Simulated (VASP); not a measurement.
# BN (F-43m) in VASP: notebook

The runs below take BN through single point, relaxation of cell and atoms, with r2SCAN.

Program: VASP 6.6.1. These are calculated values, not measurements. Logs are shortened: lines on timing, memory, paths and dates and some standing lists are left out, and cuts for length are marked.

## (1) The cell of the first run

It takes space group F-43m (No. 216, cubic). Conventional cell: a = 3.481 Å, b = 3.481 Å, c = 3.481 Å, α = 90.00°, β = 90.00°, γ = 90.00°. B (site symmetry -43m) has 4 N at 1.51 Å within 2.0 Å. Within 2.0 Å of N (site symmetry -43m) lie 4 B at 1.51 Å.

## (2) Single point, r2SCAN

Input file POSCAR:

```
BN
1.0
    0.0000000000      1.7406211898      1.7406211898
    1.7406211898      0.0000000000      1.7406211898
    1.7406211898      1.7406211898      0.0000000000
B N
1 1
Direct
    0.0000000000      0.0000000000      0.0000000000
    0.2500000000      0.2500000000      0.2500000000
```

Input file INCAR.step1:

```
PREC = Accurate
ENCUT = 660
ISMEAR = 0
SIGMA = 0.02
LREAL = F
LASPH = T
NELM = 120
NBANDS = 11
GGA = PE
ALGO = Normal
EDIFF = 1E-5
LWAVE = T
LCHARG = F
GGA_COMPAT = F
```

Input file INCAR.step2:

```
PREC = Accurate
ENCUT = 660
EDIFF = 1E-6
ISMEAR = 0
SIGMA = 0.02
LREAL = F
LASPH = T
NELM = 120
ALGO = Normal
ISIF = 2
LWAVE = F
LCHARG = F
METAGGA = R2SCAN
LMIXTAU = T
NBANDS = 11
ISTART = 1
GGA_COMPAT = F
```

Input file KPOINTS:

```
regular mesh
0
Gamma
  12 12 12
```

Potentials or basis: VASP PAW PBE potentials, release 64 (B, N).

Run with:

```console
cat potpaw_PBE.64/B/POTCAR potpaw_PBE.64/N/POTCAR > POTCAR
cp INCAR.step1 INCAR
mpirun -np 1 vasp_std > vasp.out
cp INCAR.step2 INCAR
mpirun -np 1 vasp_std > vasp.out
```

OUTCAR:

```text
PREC = Accurate
   ENCUT = 660
   EDIFF = 1E-6
   ISMEAR = 0
   LREAL = F
   LASPH = T
   NELM = 120
   ISIF = 2
   METAGGA = R2SCAN
   ISTART = 1

 ion  position               nearest neighbor table
   1  0.000  0.000  0.000-   2 1.51   2 1.51   2 1.51   2 1.51
   2  0.250  0.250  0.250-   1 1.51   1 1.51   1 1.51   1 1.51

  LATTYP: Found a face centered cubic cell.
 ALAT       =     3.4812423796

  Lattice vectors:

 A1 = (   0.0000000000,   1.7406211898,   1.7406211898)
 A2 = (   1.7406211898,   0.0000000000,   1.7406211898)
 A3 = (   1.7406211898,   1.7406211898,   0.0000000000)

Analysis of symmetry for initial positions (statically):
=====================================================================
 Subroutine PRICEL returns:
 Original cell was already a primitive cell.

 Routine SETGRP: Setting up the symmetry group for a
 face centered cubic supercell.

 Subroutine GETGRP returns: Found 24 space group operations
 (whereof 24 operations were pure point group operations)
 out of a pool of 48 trial point group operations.

The static configuration has the point symmetry T_d .

Analysis of symmetry for dynamics (positions and initial velocities):
=====================================================================
 Subroutine PRICEL returns:
 Original cell was already a primitive cell.

 Routine SETGRP: Setting up the symmetry group for a
 face centered cubic supercell.

 Subroutine GETGRP returns: Found 24 space group operations
 (whereof 24 operations were pure point group operations)
 out of a pool of 48 trial point group operations.

The dynamic configuration has the point symmetry T_d .

 Subroutine INISYM returns: Found 24 space group operations
 (whereof 24 operations are pure point group operations),
 and found     1 'primitive' translations

----------------------------------------------------------------------------------------

                                     Primitive cell

  volume of cell :      10.5473

  direct lattice vectors                    reciprocal lattice vectors
     0.000000000  1.740621190  1.740621190    -0.287253771  0.287253771  0.287253771
     1.740621190  0.000000000  1.740621190     0.287253771 -0.287253771  0.287253771
     1.740621190  1.740621190  0.000000000     0.287253771  0.287253771 -0.287253771

  length of vectors
     2.461610094  2.461610094  2.461610094     0.497538125  0.497538125  0.497538125

  position of ions in fractional coordinates (direct lattice)
     0.000000000  0.000000000  0.000000000
     0.250000000  0.250000000  0.250000000
[... 81 lines left out ...]
   IBRION =     -1    ionic relax: 0-MD 1-quasi-New 2-CG
   NFREE  =      0    steps in history (QN), initial steepest desc. (CG)
   ISIF   =      2    stress and relaxation
   ISYM   =      2    0-nonsym 1-usesym 2-fastsym
   POTIM  = 0.5000    time-step for ionic-motion
   TEBEG  =    0.0;   TEEND  =   0.0 temperature during run
   PSTRESS=    0.0 pullay stress
   NELECT =       8.0000    total number of electrons
   NUPDOWN=      -1.0000    fix difference up-down
   EMIN   =  10.00;   EMAX   =-10.00  energy-range for DOS
   EFERMI =   0.00;   METHOD = LEGACY
   ISMEAR =     0;   SIGMA  =   0.02  broadening in eV -4-tet -1-fermi 0-gaus
   EFERMI_NEDOS =   21; number of points for ismear=-14 and -15
   IALGO  =     38    algorithm
   IMIX   =      4    mixing-type and parameters
     AMIX     =   0.40;   BMIX     =  1.00
     AMIX_MAG =   1.60;   BMIX_MAG =  1.00
  volume/ion in A,a.u.               =       5.27        35.59
  Fermi-wavevector in a.u.,A,eV,Ry     =   1.492991  2.821344 30.327693  2.229023
  Thomas-Fermi vector in A             =   2.605449
   LORBIT       =      0    0 simple, 1 ext, 2 COOP (PROOUT), +10 PAW based schemes
   METAGGA = R2SCAN    functional components
   LHFCALC =     F    Hartree Fock is set to
   AEXX    =    0.0000 exact exchange contribution
   IVDW    =     0    specifies the selected vdW correction
   LEPSILON=     F    determine dielectric tensor
   LRPA    =     F    only Hartree local field effects (RPA)
 non-spin polarized calculation
 Gauss-broadening in eV      SIGMA  =   0.02
  energy-cutoff  :      660.00
  volume of cell :       10.55
 maximum number of plane-waves:       419
 NGX is ok and might be reduce to    24

 number of electron       8.0000000 magnetization

 Free energy of the ion-electron system (eV)
  ---------------------------------------------------
  ext. energy  EPLUGINS =         0.00000000
  ---------------------------------------------------
  free energy    TOTEN  =       -18.98185562 eV

  energy without entropy =      -18.98185562  energy(sigma->0) =      -18.98185562

 E-fermi :   8.9643     XC(G=0): -14.2575

 val. band max:        8.6991201076   @ k =   0.0000   0.0000   0.0000
 cond. band min:      13.8057666194   @ k =   0.5000   0.5000   0.0000
 fundamental gap:      5.1066465118
 Fermi energy:         8.9643010568

 k-point     1 :       0.0000    0.0000    0.0000
  band No.  band energies     occupation
      1     -13.9659      2.00000
      2       8.6991      2.00000
      3       8.6991      2.00000
      4       8.6991      2.00000
      5      18.7807      0.00000
      6      18.7807      0.00000
      7      18.7807      0.00000
      8      21.7749      0.00000
      9      37.1329      0.00000
     10      38.8783      0.00000
     11      38.8783      0.00000
[... 309 lines left out ...]
 k-point    24 :      -0.4167    0.1667    0.0000
  band No.  band energies     occupation
      1      -8.6853      2.00000
      2      -2.7120      2.00000
      3       3.9899      2.00000
      4       5.7159      2.00000
      5      19.2806      0.00000
      6      22.6872      0.00000
      7      23.2467      0.00000
      8      27.1020      0.00000
      9      32.6216      0.00000
     10      36.7781      0.00000
     11      39.4332      0.00000

 [... further k-points ...]
[... 5 lines left out ...]
  --------------------------------------------------------------------------------------
  -------------------------------------------------------------------------------------
  Total        3.5215602      3.5215602      3.5215602      0.0000000      0.0000000      0.0000000
  in kB      534.9373246    534.9373246    534.9373246      0.0000000      0.0000000      0.0000000
  external PRESSURE =     534.9373246 kB  Pullay stress =       0.0000000 kB

 VOLUME and BASIS-vectors are now :
 -----------------------------------------------------------------------------
  energy-cutoff  :      660.00
  volume of cell :       10.55
      direct lattice vectors                 reciprocal lattice vectors
     0.000000000  1.740621190  1.740621190    -0.287253771  0.287253771  0.287253771
     1.740621190  0.000000000  1.740621190     0.287253771 -0.287253771  0.287253771
     1.740621190  1.740621190  0.000000000     0.287253771  0.287253771 -0.287253771

 POSITION                                       TOTAL-FORCE (eV/Angst)
 -----------------------------------------------------------------------------------
      0.00000      0.00000      0.00000         0.000000      0.000000     -0.000000
      0.87031      0.87031      0.87031        -0.000000     -0.000000      0.000000
 -----------------------------------------------------------------------------------
    total drift:                                0.000000      0.000000      0.000000

  FREE ENERGIE OF THE ION-ELECTRON SYSTEM (eV)
  ---------------------------------------------------
  free  energy   TOTEN  =       -18.9818556214 eV

  energy  without entropy=      -18.9818556214  energy(sigma->0) =      -18.98185562
```

OUTCAR.step1:

```text
PREC = Accurate
   ENCUT = 660
   ISMEAR = 0
   LREAL = F
   LASPH = T
[... 557 lines left out ...]
 -----------------------------------------------------------------------------------
      0.00000      0.00000      0.00000        -0.000000     -0.000000      0.000000
      0.87031      0.87031      0.87031         0.000000      0.000000     -0.000000
 -----------------------------------------------------------------------------------
    total drift:                                0.000000      0.000000      0.000000

  FREE ENERGIE OF THE ION-ELECTRON SYSTEM (eV)
  ---------------------------------------------------
  free  energy   TOTEN  =       -17.2353110158 eV

  energy  without entropy=      -17.2353110158  energy(sigma->0) =      -17.23531102
```

Run time: 63 s. Hardware: 1 thread of Intel Xeon (Emerald Rapids), shared host; peak memory 0.14 GiB.

What came out:

```
Free energy            : -18.9819 eV
Pressure               : 53.5 GPa
Band gap on the k mesh : 5.11 eV (least direct gap 10.08 eV)
```

Caveat: the cell stands under pressure; the PAW data sets were made with another functional, which shifts forces and pressure a little. r2SCAN opens gaps a little over a GGA but as a rule still falls short of measured ones.

## (3) Relaxation of cell and atoms, r2SCAN, target pressure 102 GPa, at which the enthalpy is minimised

This run uses another cell than the first one, of 4.88 Å³/atom.

Input file POSCAR:

```
BN
1.0
    0.0000000000      1.6963664855      1.6963664855
    1.6963664855      0.0000000000      1.6963664855
    1.6963664855      1.6963664855      0.0000000000
B N
1 1
Direct
    0.0000000000      0.0000000000      0.0000000000
    0.2500000000      0.2500000000      0.2500000000
```

Input file INCAR.step1:

```
PREC = Accurate ; ENCUT = 660
ISMEAR = 0 ; SIGMA = 0.1
LREAL = False ; LASPH = True
NELM = 120 ; GGA = PE
ALGO = Normal ; EDIFF = 1E-5
LWAVE = True ; LCHARG = False
GGA_COMPAT = False ; IBRION = 2
ISIF = 3 ; EDIFFG = -0.005
NELMIN = 4 ; NSW = 100
```

Input file INCAR.step2:

```
PREC = Accurate ; ENCUT = 660
EDIFF = 1E-7 ; ISMEAR = 0
SIGMA = 0.1 ; LREAL = False
LASPH = True ; NELM = 120
ALGO = Normal ; ISIF = 3
LWAVE = False ; LCHARG = False
METAGGA = R2SCAN ; LMIXTAU = True
IBRION = 2 ; NSW = 80
EDIFFG = -0.05 ; PSTRESS = 1020.0
ISTART = 1 ; GGA_COMPAT = False
NELMIN = 4
```

Input file KPOINTS:

```
regular mesh
0
Gamma
  10 10 10
```

Potentials or basis: VASP PAW PBE potentials, release 64 (B, N).

Run with:

```console
cat potpaw_PBE.64/B/POTCAR potpaw_PBE.64/N/POTCAR > POTCAR
cp INCAR.step1 INCAR
mpirun -np 1 vasp_std > vasp.out
cp INCAR.step2 INCAR
mpirun -np 1 vasp_std > vasp.out
```

OUTCAR:

```text
PREC = Accurate
   ENCUT = 660
   EDIFF = 1E-7
   ISMEAR = 0
   LREAL = False
   LASPH = True
   NELM = 120
   ISIF = 3
   METAGGA = R2SCAN
   IBRION = 2
   NSW = 80
   EDIFFG = -0.05
   PSTRESS = 1020.0
   ISTART = 1
   NELMIN = 4

 ion  position               nearest neighbor table
   1  0.000  0.000  0.000-   2 1.47   2 1.47   2 1.47   2 1.47
   2  0.250  0.250  0.250-   1 1.47   1 1.47   1 1.47   1 1.47

  LATTYP: Found a face centered cubic cell.
 ALAT       =     3.3927329710

  Lattice vectors:

 A1 = (   0.0000000000,   1.6963664855,   1.6963664855)
 A2 = (   1.6963664855,   0.0000000000,   1.6963664855)
 A3 = (   1.6963664855,   1.6963664855,   0.0000000000)

Analysis of symmetry for initial positions (statically):
=====================================================================
 Subroutine PRICEL returns:
 Original cell was already a primitive cell.

 Routine SETGRP: Setting up the symmetry group for a
 face centered cubic supercell.

 Subroutine GETGRP returns: Found 24 space group operations
 (whereof 24 operations were pure point group operations)
 out of a pool of 48 trial point group operations.

The static configuration has the point symmetry T_d .

Analysis of symmetry for dynamics (positions and initial velocities):
=====================================================================
 Subroutine PRICEL returns:
 Original cell was already a primitive cell.

 Routine SETGRP: Setting up the symmetry group for a
 face centered cubic supercell.

 Subroutine GETGRP returns: Found 24 space group operations
 (whereof 24 operations were pure point group operations)
 out of a pool of 48 trial point group operations.

The dynamic configuration has the point symmetry T_d .

 Subroutine INISYM returns: Found 24 space group operations
 (whereof 24 operations are pure point group operations),
 and found     1 'primitive' translations

[... 127 lines left out ...]
 Gauss-broadening in eV      SIGMA  =   0.10
  energy-cutoff  :      660.00
  volume of cell :        9.76
 maximum number of plane-waves:       388
   NGX =  9   NGY =  9   NGZ =  9

--------------------------------------- Ionic step        1  -------------------------------------------

 number of electron       8.0000000 magnetization

 Free energy of the ion-electron system (eV)
  ---------------------------------------------------
  ext. energy  EPLUGINS =         0.00000000
  ---------------------------------------------------
  free energy    TOTEN  =       -18.60174361 eV

  energy without entropy =      -18.60174361  energy(sigma->0) =      -18.60174361

------------------------ aborting loop because EDIFF is reached ----------------------------------------

  FORCE on cell =-STRESS in cart. coord.  units (eV):
  Direction    XX          YY          ZZ          XY          YZ          ZX
  --------------------------------------------------------------------------------------
  -------------------------------------------------------------------------------------
  Total        6.3271347      6.3271347      6.3271347      0.0000000      0.0000000      0.0000000
  in kB     1038.3137691   1038.3137691   1038.3137691      0.0000000      0.0000000      0.0000000
  external PRESSURE =      18.3137691 kB  Pullay stress =    1020.0000000 kB
[... 63 lines left out ...]
--------------------------------------- Ionic step        3  -------------------------------------------

 number of electron       8.0000000 magnetization

 Free energy of the ion-electron system (eV)
  ---------------------------------------------------
  ext. energy  EPLUGINS =         0.00000000
  ---------------------------------------------------
  free energy    TOTEN  =       -18.61724862 eV

  energy without entropy =      -18.61724862  energy(sigma->0) =      -18.61724862

 E-fermi :  10.1697     XC(G=0): -14.6748

 val. band max:        9.7389149517   @ k =   0.0000   0.0000   0.0000
 cond. band min:      14.9210786145   @ k =   0.5000   0.5000   0.0000
 fundamental gap:      5.1821636628
 Fermi energy:        10.1696512008

 k-point     1 :       0.0000    0.0000    0.0000
  band No.  band energies     occupation
      1     -13.9034      2.00000
      2       9.7389      2.00000
      3       9.7389      2.00000
      4       9.7389      2.00000
      5      20.1874      0.00000
      6      20.1874      0.00000
      7      20.1874      0.00000
      8      24.2181      0.00000
[... 243 lines left out ...]
 k-point    24 :       0.4000    0.3000    0.0000
  band No.  band energies     occupation
      1      -9.3046      2.00000
      2       1.7856      2.00000
      3       4.1428      2.00000
      4       4.6258      2.00000
      5      16.9760      0.00000
      6      22.2440      0.00000
      7      28.9356      0.00000
      8      29.0473      0.00000

 [... further k-points ...]

------------------------ aborting loop because EDIFF is reached ----------------------------------------

  FORCE on cell =-STRESS in cart. coord.  units (eV):
  Direction    XX          YY          ZZ          XY          YZ          ZX
  --------------------------------------------------------------------------------------
  -------------------------------------------------------------------------------------
  Total        6.2324590      6.2324590      6.2324590      0.0000000      0.0000000     -0.0000000
  in kB     1020.2543135   1020.2543135   1020.2543135      0.0000000      0.0000000     -0.0000000
  external PRESSURE =       0.2543135 kB  Pullay stress =    1020.0000000 kB
[... 21 lines left out ...]
  energy  without entropy=      -18.6172486219  energy(sigma->0) =      -18.61724862

  enthalpy is  TOTEN    =       -12.3863431248 eV   P V=        6.2309054971

 reached required accuracy - stopping structural energy minimisation
```

It took 2.6 min on 1 thread of Intel Xeon 8481C, shared host; peak memory 0.12 GiB.

Results:

| Item | Value |
| --- | --- |
| Free energy | -18.6172 eV |
| Relaxed volume | 4.89 Å³/atom |
| Relaxed cell | a = 2.401 Å, b = 2.401 Å, c = 2.401 Å, α = 60.00°, β = 60.00°, γ = 60.00° |
| Space group after relaxing (to 0.1 Å) | F-43m (No. 216) |
| Energy change on relaxing (the run minimises the enthalpy) | -7.8 meV/atom |
| Ionic steps | 3 |
| Pressure after relaxing | 102.0 GPa |
| Band gap on the k mesh | 5.18 eV (least direct gap 10.45 eV) |

Step by step:
```
step  energy change (eV)  largest force (eV/Å)  pressure (GPa)  volume (Å³)
   1              0.0000                0.0000          103.83         9.76
   2             -0.0498                0.0000           97.98         9.84
   3             -0.0155                0.0000          102.03         9.79
```

Final structure:
```xyz
2
Lattice="0.0000 1.6978 1.6978 1.6978 0.0000 1.6978 1.6978 1.6978 0.0000" Properties=species:S:1:pos:R:3 pbc="T T T"
B     0.0000    0.0000    0.0000
N     0.8489    0.8489    0.8489
```

Levels at points of the mesh, in eV from the valence-band top:
```
           k point  band 1  band 2  band 3  band 4  band 5  band 6  band 7  band 8
(0.00, 0.00, 0.00)  -23.64    0.00    0.00    0.00   10.45   10.45   10.45   14.48
(0.50, 0.00, 0.00)  -18.38  -12.99   -2.41   -2.41   12.51   12.51   13.48   18.45
(0.50, 0.50, 0.00)  -16.68  -10.69   -6.14   -6.14    5.18   10.91   22.46   22.46
```

Caveat: the cell is relaxed towards a set pressure, so the run minimises the enthalpy, not the energy; the PAW data sets were made with another functional, which shifts forces and pressure a little.
